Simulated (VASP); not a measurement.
**Hf8H2CO18: single point with PBE+D3(BJ)**

System: Hf8H2CO18, a slab with vacuum.

```
O Hf C H
1.0
     7.17473    0.00000    0.00000
     0.00000    6.32742    0.00000
     0.00000    0.00000   24.99559
O Hf C H
18 8 1 2
Direct
  0.25000 0.52675 0.32006
  0.75000 0.52675 0.32006
  0.00000 0.95541 0.33249
  0.50000 0.95541 0.33249
  0.25000 0.18747 0.37917
  0.75000 0.18747 0.37917
  0.00000 0.61613 0.39160
  0.50000 0.61613 0.39160
  0.24298 0.84384 0.43683
  0.76739 0.85778 0.44029
  0.99819 0.27086 0.44981
  0.49815 0.26565 0.43892
  0.26816 0.48777 0.49380
  0.72773 0.50489 0.48832
  0.05748 0.91529 0.51713
  0.49228 0.97079 0.50646
  0.80614 0.19627 0.55759
  0.97808 0.49794 0.56248
  0.25000 0.82144 0.35583
  0.75000 0.82144 0.35583
  0.00000 0.32144 0.35583
  0.50000 0.32144 0.35583
  0.25938 0.14487 0.46830
  0.73201 0.15676 0.47285
  0.99979 0.62100 0.47475
  0.49351 0.67261 0.47134
  0.88830 0.34699 0.58224
  0.01624 0.93135 0.55385
  0.87985 0.33912 0.62647
```

```yaml
Program: VASP 6.6.1
Task: single point
Functional: PBE
Dispersion: D3(BJ)
Potentials_or_basis: VASP PAW PBE potentials, release 64 (O, Hf_pv, C, H)
Cutoff: 520 eV
k_mesh: 2 × 3 × 1
Occupations: gaussian, width 0.05 eV
Spin: no spin polarisation
```

The largest force is 1.698 eV/Å. The band gap on the k mesh is 3.76 eV (least direct gap 3.79 eV) and the dispersion energy per atom is -0.135 eV.

Forces on the atoms (eV/Å):
```
O   -0.026 -0.592  0.055
O    0.030 -0.406  0.023
O   -0.014  0.743 -0.634
O    0.008  0.787 -0.527
O   -0.715 -0.282  0.176
O    0.517  0.054 -0.330
O   -0.048 -0.747  0.654
O    0.157  0.803  0.353
O    0.056  0.051 -0.017
O   -0.036  0.052 -0.014
O    0.008 -0.006  0.030
O   -0.003 -0.069 -0.004
O   -0.009  0.028 -0.078
O    0.005  0.018 -0.056
O    0.042 -0.061 -0.185
O   -0.006 -0.009 -0.125
O   -0.154 -0.216 -0.254
O    0.165  0.285 -0.211
Hf  -0.270 -1.617 -0.442
Hf   0.393 -1.241  0.733
Hf  -0.445  1.353  0.694
Hf   0.413  1.139  0.210
Hf   0.041 -0.023 -0.159
Hf  -0.042  0.028 -0.090
Hf   0.011 -0.033 -0.055
Hf  -0.010 -0.003 -0.117
C   -0.031 -0.057  0.254
H   -0.036  0.014  0.102
H   -0.003  0.007  0.012
```

Levels at points of the mesh, in eV from the valence-band top:
| k point | band 93 | band 94 | band 95 | band 96 | band 97 | band 98 | band 99 | band 100 | band 101 | band 102 |
| --- | --- | --- | --- | --- | --- | --- | --- | --- | --- | --- |
| (0.00, 0.00, 0.00) | -0.65 | -0.57 | -0.46 | -0.29 | -0.03 | 3.76 | 3.88 | 4.14 | 4.29 | 4.33 |
| (0.50, 0.00, 0.00) | -0.77 | -0.62 | -0.59 | -0.25 | -0.18 | 3.89 | 3.98 | 4.14 | 4.40 | 4.50 |

It took 41 min on 1 thread of Oxide Virtual Turin-like Processor (shared host), peak memory 1.2 GiB.

Caveat: the k points lie up to 0.44 Å⁻¹ apart; spin-orbit coupling is left out, which moves the levels of the heavy elements.
